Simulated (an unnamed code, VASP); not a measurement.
## BPF2: VASP beside the unnamed code

```
B P F
1.0
     3.44355    0.00000    0.00000
    -1.72177    2.84019    0.00000
     0.00000    0.00000   32.00000
B P F
1 1 2
Direct
  0.33406 0.66811 0.50961
  0.67000 0.33999 0.49031
  0.32919 0.65838 0.55279
  0.66676 0.33352 0.44011
```

Change from the starting cell: strain along x +0.050, atoms relaxed.

Alike in both runs: functional PBE; dispersion D3(BJ); k mesh 9 × 9 × 1; occupations gaussian, width 0.02 eV; no spin polarisation.

The unnamed code relaxed the structure, and its values are those at the end. VASP's run is a single point on that final structure, the one shown.

```csv
,VASP,unnamed code
version,VASP 6.6.1,unnamed code
potentials or method,"VASP PAW PBE potentials, release 64 (B, P, F), cutoff 520 eV","scalar-relativistic, plane waves, PAW"
valence electrons in the cell,22,22
```

The unnamed code gave:

```
gap on the k mesh at the Fermi level (eV) : 0.92
least direct gap on the mesh (eV)         : 0.92
rms of the force components (eV/Å)        : 0.001
```

Problem. What did VASP give for the same quantities?

Solution. gap on the k mesh at the Fermi level (eV): 0.91; least direct gap on the mesh (eV): 0.91; rms of the force components (eV/Å): 0.100.

The unnamed code's warnings: stress scf threshold loose.
